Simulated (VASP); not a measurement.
Set up this calculation in VASP 6.6.1, as the native input.

```
Task                   : relaxation of cell and atoms
Functional             : PBEsol
Dispersion             : D3(BJ)
Potentials or basis    : VASP PAW PBE potentials, release 64 (P)
Cutoff                 : 500 eV
k mesh                 : 28 × 28 × 28
Occupations            : gaussian, width 0.1 eV
Spin                   : no spin polarisation
Target pressure        : 400 GPa
Dipole correction      : no
Further INCAR settings : ALGO = Normal; EDIFF = 1e-07; IBRION = 2; EDIFFG = -0.004; NSW = 70; ISIF = 3
```

The structure of P lies in POSCAR:

```
P
1.0
    1.8984925543      0.0000000000      0.0000000000
    0.0000000000      1.8984925543      0.0000000000
    0.0000000000      0.0000000000      1.8984925543
P
1
Direct
    0.0000000000      0.0000000000      0.0000000000
```

This isn't the form of P at room conditions, which is orthorhombic.

One way to write it, as run:

INCAR

```
PREC = Accurate
ENCUT = 500
EDIFF = 1E-7
ISMEAR = 0
SIGMA = 0.1
LREAL = F
LASPH = T
NELM = 120
ALGO = Normal
ISIF = 3
LWAVE = F
LCHARG = F
GGA = PS
IVDW = 12
IBRION = 2
NSW = 70
EDIFFG = -0.004
PSTRESS = 4000.0
GGA_COMPAT = F
NELMIN = 4
```

KPOINTS

```
regular mesh
0
Gamma
  28 28 28
```

Potentials or basis: VASP PAW PBE potentials, release 64 (P).

Launch:

```console
$ cat potpaw_PBE.64/P/POTCAR > POTCAR
$ mpirun -np 1 vasp_std > vasp.out
```

It gave:

```json
{
  "Relaxed volume": "6.83 Å³/atom",
  "Relaxed cell": "a = 1.898 Å, b = 1.898 Å, c = 1.898 Å, α = 90.00°, β = 90.00°, γ = 90.00°",
  "Space group after relaxing (to 0.1 Å)": "Pm-3m (No. 221)",
  "Energy change on relaxing (the run minimises the enthalpy)": "+20.8 meV/atom",
  "Ionic steps": "3",
  "Pressure after relaxing": "400.0 GPa",
  "Band gap on the k mesh": "zero (an odd number of electrons rules out a gap without spin polarisation)",
  "Dispersion energy per atom": "-0.841 eV"
}
```

Caveat: the cell is relaxed towards a set pressure, so the run minimises the enthalpy, not the energy; the PAW data sets were made with another functional, which shifts forces and pressure a little; an odd number of electrons without spin polarisation forces a metal; a magnetic or distorted state may lie lower.

Run time: 19 s on 1 thread of Intel Xeon 8481C, with other jobs on the host, peak memory 0.14 GiB.
